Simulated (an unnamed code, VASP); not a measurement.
**WC in VASP and in the unnamed code**

```
CELL_PARAMETERS angstrom
2.89820 0.00000 0.00000
-1.44910 2.50991 0.00000
0.00000 0.00000 2.83140
ATOMIC_POSITIONS crystal
W 0.00000 0.00000 0.00000
C 0.66667 0.33333 0.50000
```

Alike in both runs: task electric field gradients; functional LDA; k mesh 18 × 18 × 16; occupations fermi-dirac, width 0.05 eV; collinear spin.

|  | VASP | unnamed code |
| --- | --- | --- |
| version | VASP 6.6.1 | unnamed code |
| potentials or method | VASP PAW LDA potentials, release 64 (W_sv, C) | plane-wave PAW, scalar-relativistic |
| plane-wave cutoff (eV) | 520 | 420 |
| valence electrons in the cell | 18 | 18 |

|  | VASP | unnamed code | unnamed code less VASP |
| --- | --- | --- | --- |
| pressure (GPa) | -4.4 | -7.0 | -2.57 |
| traceless stress, the component that is largest in VASP (GPa) | -1.24 | -1.57 | -0.323 |
| net moment per atom (μB) | 0.00 | 0.00 | 0.000 |
| size of Vzz on the site where it differs most (V/Å²) | 150.9 | 143.0 | -7.93 |

LDA's correlation is that of Perdew and Zunger in VASP and of Perdew and Wang (1992) in the unnamed code. The unnamed code's warnings: seeded moment not kept.

Spin-orbit coupling is off throughout.

Run times:

|  | VASP | unnamed code |
| --- | --- | --- |
| wall time | not given | 16 s |
| run on | 1 core | 1 thread |
| processor | virtual AMD Turin | Intel Xeon 6975P-C (Granite Rapids) |
| launch command | `mpirun -np 1 vasp_std > vasp.out` | `dft run input.yaml --threads 1 --pin off --max-ram 3072MiB --backend cpu --events-out ev --progress --plain --runs-dir out` |

Each time is that of a single run on a shared host, so it is rough. A time includes anything else that the run computed. The unnamed code was a development build. These times show the scale of the cost.
